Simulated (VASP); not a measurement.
# Al in VASP: single point with PBEsol

Aim: the single point of Al with PBEsol.

Program: VASP 6.6.1. These are calculated values, not measurements. Logs are shortened: lines on timing, memory, paths and dates and some standing lists are left out, and cuts for length are marked.

### Step 1. The cell of the first run

The cell holds a slab with vacuum, 4 atoms: a = 2.973 Å, b = 2.973 Å, c = 27.760 Å, α = 90.00°, β = 90.00°, γ = 120.00°.

### Step 2. Single point, PBEsol

Input file INCAR:

```
  ALGO = Normal
  DIPOL = 0.5 0.5 0.655
  EDIFF = 1E-6
  ENCUT = 400
  GGA = PS
  GGA_COMPAT = F
  IDIPOL = 3
  ISIF = 2
  ISMEAR = 1
  LASPH = T
  LCHARG = F
  LDIPOL = T
  LREAL = F
  LWAVE = F
  NBANDS = 14
  NELM = 120
  NELMDL = -8
  PREC = Accurate
  SIGMA = 0.1
```

Input file KPOINTS:

```
k-points
0
Gamma
  15 15 1
```

Input file POSCAR:

```
Al
1.0
    2.9725983192      0.0000000288      0.0000000000
   -1.4862991846      2.5743456453      0.0000000000
    0.0000000000      0.0000000000     27.7602316547
Al
4
Direct
    0.3333333333      0.6666666667      0.5334162291
    1.0000000000      0.0000000000      0.6137220378
    0.6666666667      0.3333333333      0.6951023361
    0.3333333333      0.6666666667      0.7773209593
```

Potentials or basis: VASP PAW PBE potentials, release 64 (Al).

Command:

```sh
$ cat potpaw_PBE.64/Al/POTCAR > POTCAR
$ mpirun -np 1 vasp_std > vasp.out
```

OUTCAR:

```text
EDIFF = 1E-6
   ENCUT = 400
   GGA = PS
   ISIF = 2
   ISMEAR = 1
   LASPH = T
   LREAL = F
   NELM = 120
   NELMDL = -8
   PREC = Accurate

 ion  position               nearest neighbor table
   1  0.333  0.667  0.533-   2 2.81   2 2.81   2 2.81
   2  0.000  0.000  0.614-   1 2.81   1 2.81   1 2.81   3 2.84   3 2.84   3 2.84
   3  0.667  0.333  0.695-   2 2.84   2 2.84   2 2.84   4 2.86   4 2.86   4 2.86
   4  0.333  0.667  0.777-   3 2.86   3 2.86   3 2.86

  LATTYP: Found a hexagonal cell.
 ALAT       =     2.9725983192
 C/A-ratio  =     9.3387093289

  Lattice vectors:

 A1 = (   2.9725983192,   0.0000000288,   0.0000000000)
 A2 = (  -1.4862991846,   2.5743456453,   0.0000000000)
 A3 = (   0.0000000000,   0.0000000000,  27.7602316547)

Analysis of symmetry for initial positions (statically):
=====================================================================
 Subroutine PRICEL returns:
 Original cell was already a primitive cell.

 Routine SETGRP: Setting up the symmetry group for a
 hexagonal supercell.

 Subroutine GETGRP returns: Found  6 space group operations
 (whereof  6 operations were pure point group operations)
 out of a pool of 24 trial point group operations.

The static configuration has the point symmetry C_3v.

Analysis of symmetry for dynamics (positions and initial velocities):
=====================================================================
 Subroutine PRICEL returns:
 Original cell was already a primitive cell.

 Routine SETGRP: Setting up the symmetry group for a
 hexagonal supercell.

 Subroutine GETGRP returns: Found  6 space group operations
 (whereof  6 operations were pure point group operations)
 out of a pool of 24 trial point group operations.

The dynamic configuration has the point symmetry C_3v.

 Subroutine INISYM returns: Found  6 space group operations
 (whereof  6 operations are pure point group operations),
 and found     1 'primitive' translations

----------------------------------------------------------------------------------------

                                     Primitive cell

  volume of cell :     212.4351

  direct lattice vectors                    reciprocal lattice vectors
     2.972598319  0.000000029  0.000000000     0.336406028  0.194224115  0.000000000
    -1.486299185  2.574345645  0.000000000    -0.000000004  0.388448224  0.000000000
     0.000000000  0.000000000 27.760231655     0.000000000  0.000000000  0.036022754

  length of vectors
     2.972598319  2.972598319 27.760231655     0.388448224  0.388448224  0.036022754

  position of ions in fractional coordinates (direct lattice)
[... 107 lines left out ...]
   LORBIT       =      0    0 simple, 1 ext, 2 COOP (PROOUT), +10 PAW based schemes
   GGA     = PS    functional components
   LHFCALC =     F    Hartree Fock is set to
   AEXX    =    0.0000 exact exchange contribution
   IVDW    =     0    specifies the selected vdW correction
   LEPSILON=     F    determine dielectric tensor
   LRPA    =     F    only Hartree local field effects (RPA)
 non-spin polarized calculation
 Methfessel and Paxton  Order N= 1 SIGMA  =   0.10
  energy-cutoff  :      400.00
  volume of cell :      212.44
 maximum number of plane-waves:      3921
 NGX is ok and might be reduce to    20

 dipolmoment           0.000000      0.000000      0.000169 electrons x Angstroem

 number of electron      12.0000000 magnetization

 dipolmoment           0.000000      0.000000     -0.001153 electrons x Angstroem

 Free energy of the ion-electron system (eV)
  ---------------------------------------------------
  ext. energy  EPLUGINS =         0.00000000
  ---------------------------------------------------
  free energy    TOTEN  =       -15.28886692 eV

  energy without entropy =      -15.28909276  energy(sigma->0) =      -15.28894220

 E-fermi :  -0.2274     XC(G=0):  -3.9387

 val. band max:       -0.2827813471   @ k =   0.3333   0.2000   0.0000
 cond. band min:      -0.2163055779   @ k =   0.3333   0.2000   0.0000
 fundamental gap:      0.0664757692
 Fermi energy:        -0.2274025137

 k-point     1 :       0.0000    0.0000    0.0000
  band No.  band energies     occupation
      1     -10.6753      2.00000
      2      -9.5602      2.00000
      3      -7.8107      2.00000
      4      -5.4320      2.00000
      5      -3.0893      2.00000
      6      -0.0707     -0.04920
      7       2.3718      0.00000
      8       3.5549      0.00000
      9       3.7975      0.00000
     10       4.5884      0.00000
     11       4.7222      0.00000
     12       6.2382      0.00000
     13       6.3041      0.00000
     14       8.3549      0.00000
[... 377 lines left out ...]
      1      -4.5770      2.00000
      2      -4.5608      2.00000
      3      -3.5556      2.00000
      4      -3.4627      2.00000
      5      -1.9914      2.00000
      6      -1.5300      2.00000
      7      -0.4147      2.02355
      8       0.2257     -0.00000
      9       0.8620     -0.00000
     10       1.0207     -0.00000
     11       2.3614      0.00000
     12       2.7398      0.00000
     13       3.1014      0.00000
     14       4.7107      0.00000

 [... further k-points ...]

------------------------ aborting loop because EDIFF is reached ----------------------------------------

 vacuum level on the upper side and lower side of the slab       (xc-potential included)        -0.201        -0.176

  FORCE on cell =-STRESS in cart. coord.  units (eV):
  Direction    XX          YY          ZZ          XY          YZ          ZX
  --------------------------------------------------------------------------------------
  -------------------------------------------------------------------------------------
  Total       -3.3030617     -3.3030617     -0.7252676      0.0000000      0.0000000     -0.0000000
  in kB      -24.9115699    -24.9115699     -5.4699414      0.0000000      0.0000000     -0.0000000
  external PRESSURE =     -18.4310271 kB  Pullay stress =       0.0000000 kB

 VOLUME and BASIS-vectors are now :
 -----------------------------------------------------------------------------
  energy-cutoff  :      400.00
  volume of cell :      212.44
      direct lattice vectors                 reciprocal lattice vectors
     2.972598319  0.000000029  0.000000000     0.336406028  0.194224115  0.000000000
    -1.486299185  2.574345645  0.000000000    -0.000000004  0.388448224  0.000000000
     0.000000000  0.000000000 27.760231655     0.000000000  0.000000000  0.036022754

 POSITION                                       TOTAL-FORCE (eV/Angst)
 -----------------------------------------------------------------------------------
     -0.00000      1.71623     14.80776        -0.000000      0.000000     -0.005004
      0.00000      0.00000     17.03707        -0.000000      0.000000      0.171532
      1.48630      0.85812     19.29620         0.000000      0.000000     -0.013169
     -0.00000      1.71623     21.57861        -0.000000     -0.000000     -0.153359
 -----------------------------------------------------------------------------------
    total drift:                                0.000000     -0.000000      0.000016

  FREE ENERGIE OF THE ION-ELECTRON SYSTEM (eV)
  ---------------------------------------------------
  free  energy   TOTEN  =       -15.2888669216 eV

  energy  without entropy=      -15.2890927585  energy(sigma->0) =      -15.28894220

 vacuum level on the upper side and lower side of the slab         3.646         3.672
```

It took 91 s on 1 thread of Intel Xeon 8481C, shared host; peak memory 0.27 GiB.

What came out:

```yaml
Free_energy: -15.2889 eV
Largest_force: 0.172 eV/Å
Band_gap_on_the_k_mesh: zero (bands 6 and 7 overlap by 1.94 eV)
```

Forces in eV/Å, atoms in the order of the input:
```
Al   0.000  0.000 -0.005
Al   0.000  0.000  0.172
Al   0.000  0.000 -0.013
Al   0.000  0.000 -0.153
```

Caveat: the PAW data sets were made with another functional, which shifts forces and pressure a little.

The gap in the log of VASP goes by the Fermi energy; the results here count the filled bands.